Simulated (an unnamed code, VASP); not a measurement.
# HF in VASP and in the unnamed code

File INCAR:

```
SYSTEM = HF
ALGO = Normal
DIPOL = 0.5 0.5 0.677
EDIFF = 1E-6
ENCUT = 520
GGA = PE
IDIPOL = 3
ISIF = 2
ISMEAR = 0
IVDW = 12
LASPH = .True.
LCHARG = .False.
LDIPOL = .True.
LREAL = .False.
LWAVE = .False.
NBANDS = 11
NELM = 100
PREC = Accurate
SIGMA = 0.1
```

The input KPOINTS:

```
k-points
0
Gamma
  4 4 1
  0 0 0
```

The input POSCAR:

```
HF
1.0
    5.5557316927      0.0000000000      0.0000000000
    0.0000000000      5.5557316927      0.0000000000
    0.0000000000      0.0000000000     23.8927433315
F H
1 1
Direct
   -0.2033481003      0.1862103998      0.6913826143
   -0.2723049510      0.2848374546      0.6632395955
```

Input for the unnamed code:

```yaml
crystal:
  lattice:
    - [5.5557316927, 0.0, 0.0]
    - [0.0, 5.5557316927, 0.0]
    - [0.0, 0.0, 23.8927433315]
  atoms:
    - { symbol: F, position: [-0.2033481003, 0.1862103998, 0.6913826143] }
    - { symbol: H, position: [-0.272304951, 0.2848374546, 0.6632395955] }
basis:
  ecutwfc: 420
kpoints:
  mp_grid: { grid: [4, 4, 1] }
hamiltonian:
  xc: pbe
  dispersion: d3bj
scf:
  occupations: { method: gaussian, width: 0.1 }
output:
  forces: true
  eigenvalues: true
  write_density: true
  volumetric_format: npy
efield:
  axis: 3
  dipole_correction: true
  ramp_width: 0.04
```

Alike in both runs: task single point; functional PBE; dispersion D3(BJ); k mesh 4 × 4 × 1; occupations gaussian, width 0.1 eV; no spin polarisation.

|  | VASP | unnamed code |
| --- | --- | --- |
| version | VASP 6.6.1 | unnamed code |
| potentials or method | VASP PAW PBE potentials, release 64 (F, H) | scalar-relativistic, plane waves, PAW |
| plane-wave cutoff (eV) | 520 | 420 |
| valence electrons in the cell | 8 | 8 |

```tsv
	VASP	unnamed code	unnamed code less VASP
gap on the k mesh at the Fermi level (eV)	7.79	7.81	+0.026
rms of the force components (eV/Å)	0.344	0.500	+0.1557
```

Atom by atom the forces differ by 0.157 eV/Å (rms over components).

Time and hardware:

- unnamed code: 1.3 s of wall time on 4 threads of an Intel Xeon 6975P-C (Granite Rapids), started by `dft run input.yaml --threads 4 --pin off --max-ram 10240MiB --backend cpu --events-out ev --progress --plain --runs-dir out`.

Each run was timed once on a host shared with other jobs, which can slow it. A time includes anything else that the run computed. The unnamed code was a development build.
